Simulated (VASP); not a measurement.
# Si8O15 (a cell with a defect) (vacancy hop of O) in VASP: a series of runs

The runs below take Si8O15 (a cell with a defect) (vacancy hop of O) through single point, with PBE.

Program: VASP 6.6.1. These are calculated values, not measurements. Logs are shortened: lines on timing, memory, paths and dates and some standing lists are left out, and cuts for length are marked.

**1. The cell of the first run**

The cell holds a defect, 23 atoms: a = 8.726 Å, b = 8.726 Å, c = 7.186 Å, α = 65.69°, β = 65.69°, γ = 48.63°.

**2. Single point, PBE**

INCAR reads:

```
PREC = Accurate
ENCUT = 520
EDIFF = 1E-6
ISMEAR = -1
SIGMA = 0.01
LREAL = F
LASPH = T
NELM = 120
ALGO = Normal
ISIF = 2
LWAVE = F
LCHARG = T
GGA = PE
LELF = T
LVHAR = T
NBANDS = 78
GGA_COMPAT = F
```

KPOINTS reads:

```
Automatic mesh
0
Gamma
  1 1 1
```

POSCAR reads:

```
Si8O15
1.0
    0.0000000000      5.0813926900      7.0944098900
    5.0813926900      0.0000000000      7.0944098900
    5.0813926900      5.0813926900      0.0000000000
Si O
8 15
Direct
    0.2221154709      0.2604159944      0.4898576476
    0.7066558789      0.7739598683      1.0048048427
    0.0873249104      0.6511778095      0.1331400425
    0.6067050929      0.1324760485      0.6165739133
    0.3132257609      0.8921379174      0.3742359672
    0.8668533364      0.3738392844      0.8896149282
    0.0202055082     -0.0088778571      0.2748338819
    0.4731680793      0.5065768336      0.7546293732
    0.0413067708      0.3710901791      0.6831200201
    0.4790306469      0.8920894534      0.1571931597
    0.5054219096      0.3005377246      0.7530710647
    1.0592441816      0.7812074137      0.2695832505
    0.4393580658      0.2006162338      0.4999027415
    0.8673536941      0.7676013169      1.0730814585
    0.4362560326      0.6604040309      0.5252272257
    0.6756344421      0.4341455286      0.8168384807
   -0.0215182482      0.1453330565      0.0443781229
    0.2435517110      0.0581735957      0.4967126672
    0.7859634673      0.5424404657      1.0139617812
    0.2645974737      0.6324334420      0.9238810337
    0.8081437996      0.1147683384      0.4453940370
    0.1591552286      0.4201014064      0.2698651469
    0.6823819413      0.9052690648      0.7676886298
```

Potentials or basis: VASP PAW PBE potentials, release 64 (Si, O).

Launch:

```
$ cat potpaw_PBE.64/Si/POTCAR potpaw_PBE.64/O/POTCAR > POTCAR
$ mpirun -np 1 vasp_gam > vasp.out
```

OUTCAR:

```text
PREC = Accurate
   ENCUT = 520
   EDIFF = 1E-6
   ISMEAR = -1
   LREAL = F
   LASPH = T
   NELM = 120
   ISIF = 2
   GGA = PE

 ion  position               nearest neighbor table
   1  0.222  0.260  0.490-  22 1.62   9 1.62  13 1.63  18 1.63   3 3.09   6 3.13
   2  0.707  0.774  0.005-  23 1.62  10 1.62  19 1.63  14 1.63   4 3.09   6 3.13
   3  0.087  0.651  0.133-  22 1.62  20 1.62  14 1.63  12 1.63   1 3.09   7 3.14
   4  0.607  0.132  0.617-  23 1.62  13 1.62  21 1.63  11 1.63   2 3.09   8 3.11   7 3.14
   5  0.313  0.892  0.374-  10 1.63  18 1.64  15 1.64   7 2.42
   6  0.867  0.374  0.890-   9 1.63  19 1.63  17 1.63  16 1.63   1 3.13   2 3.13
   7  0.020  0.991  0.275-  21 1.63  12 1.64  17 1.64   5 2.42   3 3.14   4 3.14
   8  0.473  0.507  0.755-  20 1.62  11 1.63  16 1.63  15 1.63   4 3.11
   9  0.041  0.371  0.683-   1 1.62   6 1.63
  10  0.479  0.892  0.157-   2 1.62   5 1.63
  11  0.505  0.301  0.753-   4 1.63   8 1.63
  12  0.059  0.781  0.270-   3 1.63   7 1.64
  13  0.439  0.201  0.500-   4 1.62   1 1.63
  14  0.867  0.768  0.073-   3 1.63   2 1.63
  15  0.436  0.660  0.525-   8 1.63   5 1.64
  16  0.676  0.434  0.817-   8 1.63   6 1.63
  17  0.978  0.145  0.044-   6 1.63   7 1.64
  18  0.244  0.058  0.497-   1 1.63   5 1.64
  19  0.786  0.542  0.014-   2 1.63   6 1.63
  20  0.265  0.632  0.924-   8 1.62   3 1.62
  21  0.808  0.115  0.445-   4 1.63   7 1.63
  22  0.159  0.420  0.270-   3 1.62   1 1.62
  23  0.682  0.905  0.768-   2 1.62   4 1.62

  LATTYP: Found a body centered tetragonal cell.
 ALAT       =     7.1861744579
 C/A-ratio  =     1.9744608015

  Lattice vectors:

 A1 = (  -5.0813926900,   0.0000000000,   7.0944098900)
 A2 = (   5.0813926900,   0.0000000000,   7.0944098900)
 A3 = (   0.0000000000,   5.0813926900,  -7.0944098900)

Analysis of symmetry for initial positions (statically):
=====================================================================
 Subroutine PRICEL returns:
 Original cell was already a primitive cell.

 Routine SETGRP: Setting up the symmetry group for a
 body centered tetragonal supercell.

 Subroutine GETGRP returns: Found  1 space group operations
 (whereof  1 operations were pure point group operations)
 out of a pool of 16 trial point group operations.

The static configuration has the point symmetry C_1 .

Analysis of symmetry for dynamics (positions and initial velocities):
=====================================================================
 Subroutine PRICEL returns:
 Original cell was already a primitive cell.

 Routine SETGRP: Setting up the symmetry group for a
 body centered tetragonal supercell.

 Subroutine GETGRP returns: Found  1 space group operations
 (whereof  1 operations were pure point group operations)
 out of a pool of 16 trial point group operations.

The dynamic configuration has the point symmetry C_1 .

 Subroutine INISYM returns: Found  1 space group operations
 (whereof  1 operations are pure point group operations),
 and found     1 'primitive' translations

----------------------------------------------------------------------------------------

                                     Primitive cell

  volume of cell :     366.3632

  direct lattice vectors                    reciprocal lattice vectors
     0.000000000  5.081392690  7.094409890    -0.098398221  0.098398221  0.070478025
     5.081392690  0.000000000  7.094409890     0.098398221 -0.098398221  0.070478025
     5.081392690  5.081392690  0.000000000     0.098398221  0.098398221 -0.070478025

  length of vectors
     8.726465685  8.726465685  7.186174458     0.155985806  0.155985806  0.155985806

  position of ions in fractional coordinates (direct lattice)
     0.222115471  0.260415994  0.489857648
     0.706655879  0.773959868  0.004804843
     0.087324910  0.651177809  0.133140043
     0.606705093  0.132476049  0.616573913
     0.313225761  0.892137917  0.374235967
     0.866853336  0.373839284  0.889614928
[... 15 lines left out ...]
     0.159155229  0.420101406  0.269865147
     0.682381941  0.905269065  0.767688630

  ion indices of the primitive-cell ions
   primitive index   ion index
                 1           1
                 2           2
                 3           3
                 4           4
                 5           5
                 6           6
[... 15 lines left out ...]
                22          22
                23          23

----------------------------------------------------------------------------------------

 KPOINTS: Automatic mesh

Automatic generation of k-mesh.
 Grid dimensions read from file:
 generate k-points for:    1    1    1

 Generating k-lattice:

  Cartesian coordinates                     Fractional coordinates (reciprocal lattice)
    -0.098398221  0.098398221  0.070478025     1.000000000  0.000000000  0.000000000
     0.098398221 -0.098398221  0.070478025     0.000000000  1.000000000  0.000000000
     0.098398221  0.098398221 -0.070478025    -0.000000000 -0.000000000  1.000000000

  Length of vectors
     0.155985806  0.155985806  0.155985806

  Shift w.r.t. Gamma in fractional coordinates (k-lattice)
     0.000000000  0.000000000  0.000000000

 Subroutine IBZKPT returns following result:
 ===========================================

 Found      1 irreducible k-points:

 Following reciprocal coordinates:
            Coordinates               Weight
  0.000000  0.000000  0.000000      1.000000
   k-points           NKPTS =      1   k-points in BZ     NKDIM =      1   number of bands    NBANDS=     78
   number of dos      NEDOS =    301   number of ions     NIONS =     23
   total plane-waves  NPLWV = 264600
   dimension x,y,z NGX =    70 NGY =   70 NGZ =   54
   dimension x,y,z NGXF=   140 NGYF=  140 NGZF=  108
   ions per type =               8  15
   NGX,Y,Z   is equivalent  to a cutoff of  13.34, 13.34, 12.49 a.u.
   NGXF,Y,Z  is equivalent  to a cutoff of  26.67, 26.67, 24.98 a.u.
 SYSTEM =  unknown system
   PREC   = accura    normal or accurate (medium, high low for compatibility)
   ISTART =      0    job   : 0-new  1-cont  2-samecut
   ICHARG =      2    charge: 1-file 2-atom 10-const
   ISPIN  =      1    spin polarized calculation?
   LNONCOLLINEAR =      F non collinear calculations
   LSORBIT =      F    spin-orbit coupling
   LASPH  =      T    aspherical Exc in radial PAW
   ENCUT  =  520.0 eV  38.22 Ry    6.18 a.u.  16.23 16.23 13.36*2*pi/ulx,y,z
   NELM   =    120;   NELMIN=  2; NELMDL= -5     # of ELM steps
   EDIFF  = 0.1E-05   stopping-criterion for ELM
   LREAL  =      F    real-space projection
   EDIFFG = 0.1E-04   stopping-criterion for IOM
   NSW    =      0    number of steps for IOM
   IBRION =     -1    ionic relax: 0-MD 1-quasi-New 2-CG
   NFREE  =      0    steps in history (QN), initial steepest desc. (CG)
   ISIF   =      2    stress and relaxation
   ISYM   =      2    0-nonsym 1-usesym 2-fastsym
   POTIM  = 0.5000    time-step for ionic-motion
   TEBEG  =    0.0;   TEEND  =   0.0 temperature during run
   PSTRESS=    0.0 pullay stress
   NELECT =     122.0000    total number of electrons
   NUPDOWN=      -1.0000    fix difference up-down
   EMIN   =  10.00;   EMAX   =-10.00  energy-range for DOS
   EFERMI =   0.00;   METHOD = LEGACY
   ISMEAR =    -1;   SIGMA  =   0.01  broadening in eV -4-tet -1-fermi 0-gaus
   EFERMI_NEDOS =   21; number of points for ismear=-14 and -15
   IALGO  =     38    algorithm
   IMIX   =      4    mixing-type and parameters
     AMIX     =   0.40;   BMIX     =  1.00
     AMIX_MAG =   1.60;   BMIX_MAG =  1.00
  volume/ion in A,a.u.               =      15.93       107.49
  Fermi-wavevector in a.u.,A,eV,Ry     =   1.134726  2.144320 17.518891  1.287602
  Thomas-Fermi vector in A             =   2.271430
   LORBIT       =      0    0 simple, 1 ext, 2 COOP (PROOUT), +10 PAW based schemes
   GGA     = PE    functional components
   LHFCALC =     F    Hartree Fock is set to
   AEXX    =    0.0000 exact exchange contribution
   IVDW    =     0    specifies the selected vdW correction
   LEPSILON=     F    determine dielectric tensor
   LRPA    =     F    only Hartree local field effects (RPA)
 non-spin polarized calculation
  energy-cutoff  :      520.00
  volume of cell :      366.36
 maximum number of plane-waves:      4932
 NGX is ok and might be reduce to    70
   NGX = 33   NGY = 33   NGZ = 27

 number of electron     122.0000006 magnetization

 Free energy of the ion-electron system (eV)
  ---------------------------------------------------
  ext. energy  EPLUGINS =         0.00000000
  ---------------------------------------------------
  free energy    TOTEN  =      -180.08862742 eV

  energy without entropy =     -180.08862742  energy(sigma->0) =     -180.08862742

 E-fermi :   0.1150     XC(G=0):  -7.9541

 val. band max:       -0.1886477624   @ k =   0.0000   0.0000   0.0000
 cond. band min:       5.4521514674   @ k =   0.0000   0.0000   0.0000
 fundamental gap:      5.6407992299
 Fermi energy:         0.1150329067

 k-point     1 :       0.0000    0.0000    0.0000
  band No.  band energies     occupation
      1     -19.6060      2.00000
      2     -18.8338      2.00000
      3     -18.8098      2.00000
      4     -18.7853      2.00000
      5     -18.7757      2.00000
      6     -18.7145      2.00000
[... 65 lines left out ...]
     72       8.8744      0.00000
     73       8.9833      0.00000
 [bands above 73 left out]

------------------------ aborting loop because EDIFF is reached ----------------------------------------

  FORCE on cell =-STRESS in cart. coord.  units (eV):
  Direction    XX          YY          ZZ          XY          YZ          ZX
  --------------------------------------------------------------------------------------
  -------------------------------------------------------------------------------------
  Total        0.1830537     -4.2286668     -0.3253413     -0.5595840     -3.5995564     -1.4269396
  in kB        0.8005293    -18.4927823     -1.4227806     -2.4471699    -15.7415602     -6.2402843
  external PRESSURE =      -6.3716779 kB  Pullay stress =       0.0000000 kB

 VOLUME and BASIS-vectors are now :
 -----------------------------------------------------------------------------
  energy-cutoff  :      520.00
  volume of cell :      366.36
      direct lattice vectors                 reciprocal lattice vectors
     0.000000000  5.081392690  7.094409890    -0.098398221  0.098398221  0.070478025
     5.081392690  0.000000000  7.094409890     0.098398221 -0.098398221  0.070478025
     5.081392690  5.081392690  0.000000000     0.098398221  0.098398221 -0.070478025

 POSITION                                       TOTAL-FORCE (eV/Angst)
 -----------------------------------------------------------------------------------
      3.81243      3.61781      3.42328        -0.004356     -0.000904      0.006602
      3.95721      3.61521     10.50410         0.007961      0.000104      0.000060
      3.98543      1.12027      5.23924         0.003372     -0.015586      0.006304
      3.80622      6.21596      5.24405        -0.008041     -0.013951     -0.002636
      6.43494      3.49326      8.55134        -0.000580     -0.047556     -0.031985
      6.42011      8.92530      8.80198        -0.001695     -0.002683     -0.003061
[... 15 lines left out ...]
      3.50599      2.18002      4.10948         0.006881      0.004531      0.002487
      8.50096      7.36838     11.26345         0.005351      0.000879     -0.000816
 -----------------------------------------------------------------------------------
    total drift:                                0.000657      0.000715     -0.000023

  FREE ENERGIE OF THE ION-ELECTRON SYSTEM (eV)
  ---------------------------------------------------
  free  energy   TOTEN  =      -180.0886274199 eV

  energy  without entropy=     -180.0886274199  energy(sigma->0) =     -180.08862742
```

Wall time 83 s (1 thread of Intel Xeon Platinum 8488C (Sapphire Rapids), shared host); peak memory 0.52 GiB.

What came out:

| Property | Result |
| --- | --- |
| Free energy | -180.0886 eV |
| Pressure | -0.6 GPa |
| Largest force | 0.065 eV/Å |
| Band gap on the k mesh | 5.64 eV |

Forces in eV/Å, atoms in the order of the input:
```
Si  -0.004 -0.001  0.007
Si   0.008  0.000  0.000
Si   0.003 -0.016  0.006
Si  -0.008 -0.014 -0.003
Si  -0.001 -0.048 -0.032
Si  -0.002 -0.003 -0.003
Si   0.000  0.054  0.036
Si   0.004  0.016  0.006
O   -0.007  0.001 -0.004
O   -0.003  0.001 -0.013
O   -0.006 -0.004  0.005
O   -0.001  0.002  0.011
O    0.010  0.004 -0.004
O   -0.012  0.001 -0.004
O    0.009 -0.008 -0.003
O    0.004  0.000  0.001
O    0.010  0.008 -0.001
O   -0.006 -0.007 -0.002
O   -0.003 -0.008  0.005
O   -0.004  0.007 -0.010
O   -0.005  0.007  0.000
O    0.007  0.005  0.002
O    0.005  0.001 -0.001
```

Caveat: the k points lie up to 0.98 Å⁻¹ apart.

(Part 1 of 2 ends here.)
